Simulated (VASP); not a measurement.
# SbW18S35 (a cell with a defect) in VASP: notebook, part 2 of 2

VASP 6.6.1.

## Step 3: Single point, LDA

INCAR

```
PREC = Accurate
ENCUT = 400
EDIFF = 1E-6
ISMEAR = -1
SIGMA = 0.01
LREAL = Auto
LASPH = T
NELM = 120
ALGO = Normal
ISIF = 2
LWAVE = F
LCHARG = F
NELECT = 466.0
NBANDS = 266
GGA_COMPAT = F
```

KPOINTS

```
Automatic mesh
0
Gamma
  1 1 1
  0.25 0.25 0.25
```

POSCAR

```
SbW18S35
1.0
    9.3812494643     -0.0000000850      0.0000000000
   -4.6906246585      8.1244003979      0.0000000000
    0.0000000000      0.0000000000     12.1647637133
W S Sb
18 35 1
Direct
    0.1110083876      0.2189617404      0.2475075078
    0.2250612275      0.1171531192      0.7521438356
    0.1113727539      0.5538524189      0.2476306892
    0.2212423377      0.4511937894      0.7565215924
    0.1111127742      0.8866479598      0.2482910123
    0.2210588651      0.7778709381      0.7536863185
    0.4441964006      0.2187047854      0.2474200457
    0.5531984165      0.1117447835      0.7530328849
    0.4444760487      0.5527108230      0.2470590281
    0.5553689660      0.4461052574      0.7531913307
    0.4437915313      0.8862981806      0.2475303118
    0.5481359210      0.7768675406      0.7569184462
    0.7779620348      0.2196073128      0.2482190389
    0.8872176226      0.1122347572      0.7527768174
    0.7793770704      0.5535304952      0.2474363081
    0.8874465091      0.4462339136      0.7532760808
    0.7785442254      0.8865017160      0.2474055487
    0.8827926381      0.7745907528      0.7522963076
    0.1152629266      0.2284415266      0.6233969009
    0.2216188766      0.1087065265      0.1170826901
    0.1095579935      0.2241502541      0.8838203070
    0.2219680163      0.1091890638      0.3788725804
    0.1115064108      0.5581846091      0.6226905153
    0.2215604491      0.4422656420      0.1169476304
    0.1079224518      0.5567840552      0.8862656072
    0.2205652507      0.4416720880      0.3769654185
    0.1095167429      0.8901620441      0.6234212683
    0.2213446255      0.7762658219      0.1171740574
    0.1083894849      0.8914810991      0.8809577625
    0.2216373298      0.7762137098      0.3789263554
    0.4451279713      0.2248402678      0.6208976646
    0.5556919179      0.1091137955      0.1172006261
    0.4438904746      0.2230363697      0.8844029637
    0.5550671829      0.1091579511      0.3786961019
    0.5555094995      0.4421599486      0.1170922706
    0.4434727362      0.5549957340      0.8845343455
    0.5565897724      0.4412878228      0.3767454963
    0.4408617478      0.8868946008      0.6228424633
    0.5550534009      0.7758059590      0.1168789470
    0.4425479503      0.8911352501      0.8858438172
    0.5558841238      0.7765651363      0.3765203467
    0.7768645343      0.2225574746      0.6234229232
    0.8885684977      0.1091494416      0.1172270144
    0.7767257788      0.2222194411      0.8831969668
    0.8885070370      0.1090091261      0.3787225542
    0.7762253200      0.5552320555      0.6208476171
    0.8888214774      0.4420863784      0.1172227616
    0.7767389653      0.5560991934      0.8848351558
    0.8888081336      0.4425114059      0.3787575261
    0.7711897290      0.8840870258      0.6237217976
    0.8891186484      0.7758179670      0.1170646186
    0.7754054979      0.8901307276      0.8838871713
    0.8885653429      0.7757978463      0.3788175377
    0.4442891554      0.5541616074      0.5763917080
```

Potentials or basis: VASP PAW LDA potentials, release 64 (W_sv, S, Sb).

Run with:

```sh
$ cat potpaw_LDA.64/W_sv/POTCAR potpaw_LDA.64/S/POTCAR potpaw_LDA.64/Sb/POTCAR > POTCAR
$ mpirun -np 1 vasp_std > vasp.out
```

OUTCAR:

```text
PREC = Accurate
   ENCUT = 400
   EDIFF = 1E-6
   ISMEAR = -1
   LREAL = Auto
   LASPH = T
   NELM = 120
   ISIF = 2
   NELECT = 466.0

 ion  position               nearest neighbor table
   1  0.111  0.219  0.248-  20 2.40  26 2.40  22 2.40  43 2.40  24 2.41  45 2.41   5 3.12  17 3.12
                             7 3.13  13 3.13   9 3.13   3 3.14
   2  0.225  0.117  0.752-  19 2.38  31 2.40  33 2.40  29 2.41  21 2.42  27 2.42  10 3.09   8 3.10
                            14 3.15   4 3.15   6 3.16  18 3.21
   3  0.111  0.554  0.248-  26 2.39  24 2.40  28 2.40  47 2.41  49 2.41  30 2.41  15 3.11  11 3.12
                             5 3.12   9 3.13  13 3.13   1 3.14
[... 1841 lines left out ...]
  external PRESSURE =     -46.1838944 kB  Pullay stress =       0.0000000 kB

 VOLUME and BASIS-vectors are now :
 -----------------------------------------------------------------------------
  energy-cutoff  :      400.00
  volume of cell :      927.16
      direct lattice vectors                 reciprocal lattice vectors
     9.381249464 -0.000000085  0.000000000     0.106595610  0.061543003  0.000000000
    -4.690624658  8.124400398  0.000000000     0.000000001  0.123086007  0.000000000
     0.000000000  0.000000000 12.164763713     0.000000000  0.000000000  0.082204638

 POSITION                                       TOTAL-FORCE (eV/Angst)
 -----------------------------------------------------------------------------------
      0.01433      1.77893      3.01087        -0.152019      0.087298      0.007454
      1.56183      0.95180      9.14965         0.005357     -0.109851      0.007497
     -1.55310      4.49972      3.01237        -0.176973      0.064789     -0.023152
     -0.04085      3.66568      9.20291         0.190740     -0.082563      0.008732
     -3.11656      7.20348      3.02040        -0.111739      0.070363      0.004264
     -1.57489      6.31973      9.16842         0.117984     -0.097645     -0.106657
[... 46 lines left out ...]
      4.69688      6.30289      4.60823         0.079468     -0.036613     -0.412102
      1.56862      4.50223      7.01167        -0.037633      0.027005      0.134214
 -----------------------------------------------------------------------------------
    total drift:                               -0.002435      0.012120      0.005410

  FREE ENERGIE OF THE ION-ELECTRON SYSTEM (eV)
  ---------------------------------------------------
  free  energy   TOTEN  =      -477.4787186940 eV

  energy  without entropy=     -477.4785731385  energy(sigma->0) =     -477.47864592
```

OSZICAR:

```text
N       E                     dE             d eps       ncg     rms          rms(c)
DAV:   1     0.488026700420E+04    0.48803E+04   -0.21642E+05  3592   0.146E+03
DAV:   2    -0.487897298791E+02   -0.49291E+04   -0.48022E+04  3648   0.446E+02
DAV:   3    -0.483050447626E+03   -0.43426E+03   -0.42442E+03  3794   0.125E+02
DAV:   4    -0.500715789441E+03   -0.17665E+02   -0.17493E+02  3744   0.250E+01
DAV:   5    -0.501444462272E+03   -0.72867E+00   -0.72613E+00  4376   0.478E+00    0.116E+02
DAV:   6    -0.481042479894E+03    0.20402E+02   -0.11905E+02  3888   0.222E+01    0.523E+01
DAV:   7    -0.478816215872E+03    0.22263E+01   -0.40330E+01  3728   0.107E+01    0.179E+01
DAV:   8    -0.477513854464E+03    0.13024E+01   -0.58969E+00  3744   0.556E+00    0.587E+00
DAV:   9    -0.477505187169E+03    0.86673E-02   -0.12578E+00  4192   0.207E+00    0.282E+00
DAV:  10    -0.477486497996E+03    0.18689E-01   -0.17642E-01  4072   0.107E+00    0.130E+00
DAV:  11    -0.477481569178E+03    0.49288E-02   -0.92298E-02  4184   0.728E-01    0.732E-01
DAV:  12    -0.477478902997E+03    0.26662E-02   -0.22881E-02  4192   0.377E-01    0.223E-01
DAV:  13    -0.477478743880E+03    0.15912E-03   -0.26059E-03  4080   0.137E-01    0.115E-01
DAV:  14    -0.477478715076E+03    0.28804E-04   -0.36937E-04  4024   0.513E-02    0.658E-02
DAV:  15    -0.477478719373E+03   -0.42971E-05   -0.88482E-05  4008   0.210E-02    0.234E-02
DAV:  16    -0.477478719542E+03   -0.16840E-06   -0.33058E-05  4032   0.169E-02    0.124E-02
DAV:  17    -0.477478718694E+03    0.84764E-06   -0.79905E-06  3464   0.798E-03
   1 F= -.47747872E+03 E0= -.47747865E+03  d E =-.145556E-03
```

Wall time 46 min (1 thread of Intel Xeon 8259CL, shared host); peak memory 0.89 GiB.

Results:

- Free energy: -477.4787 eV
- Largest force: 0.458 eV/Å

Forces in eV/Å, atoms in the order of the input:
```
W   -0.152  0.087  0.007
W    0.005 -0.110  0.007
W   -0.177  0.065 -0.023
W    0.191 -0.083  0.009
W   -0.112  0.070  0.004
W    0.118 -0.098 -0.107
W   -0.154  0.078  0.015
W    0.134 -0.054  0.019
W   -0.121  0.097  0.005
W    0.232 -0.161  0.226
W   -0.157  0.130 -0.009
W    0.194 -0.094 -0.020
W   -0.117  0.089 -0.012
W    0.195 -0.113  0.013
W   -0.209  0.083  0.023
W    0.134 -0.077  0.009
W   -0.108  0.080 -0.014
W    0.110  0.031  0.022
S   -0.089  0.058  0.374
S    0.083 -0.039  0.379
S   -0.053  0.027 -0.399
S    0.069 -0.048 -0.414
S   -0.108  0.056  0.432
S    0.066 -0.036  0.380
S   -0.042 -0.027 -0.405
S    0.076 -0.045 -0.386
S   -0.029  0.020  0.383
S    0.080 -0.038  0.387
S   -0.018  0.025 -0.320
S    0.080 -0.048 -0.406
S   -0.083  0.012  0.419
S    0.048 -0.053  0.382
S   -0.060  0.110 -0.398
S    0.091 -0.070 -0.412
S    0.083 -0.033  0.364
S   -0.087  0.063 -0.348
S    0.017 -0.009 -0.387
S   -0.093  0.050  0.446
S    0.078 -0.041  0.381
S    0.012  0.069 -0.375
S    0.048 -0.030 -0.326
S   -0.100  0.057  0.406
S    0.053 -0.039  0.379
S   -0.092  0.053 -0.377
S    0.071 -0.045 -0.398
S   -0.081  0.047  0.413
S    0.067 -0.034  0.379
S   -0.108 -0.003 -0.394
S    0.080 -0.042 -0.413
S   -0.093  0.027  0.373
S    0.054 -0.026  0.380
S   -0.068  0.019 -0.397
S    0.079 -0.037 -0.412
Sb  -0.038  0.027  0.134
```

Levels at points of the mesh, in eV from the Fermi level:
```csv
k point,band 229,band 230,band 231,band 232,band 233,band 234,band 235,band 236,band 237,band 238
"(0.25, 0.25, 0.25)",-0.62,-0.49,-0.34,-0.17,-0.12,0.10,1.53,1.63,1.77,1.78
```

Caveat: the cell carries a net charge on a neutralising background, which shifts energy and pressure; the cell is charged against a uniform background, so pressure and absolute levels hang on convention; spin-orbit coupling is left out, which moves the levels of the heavy elements.
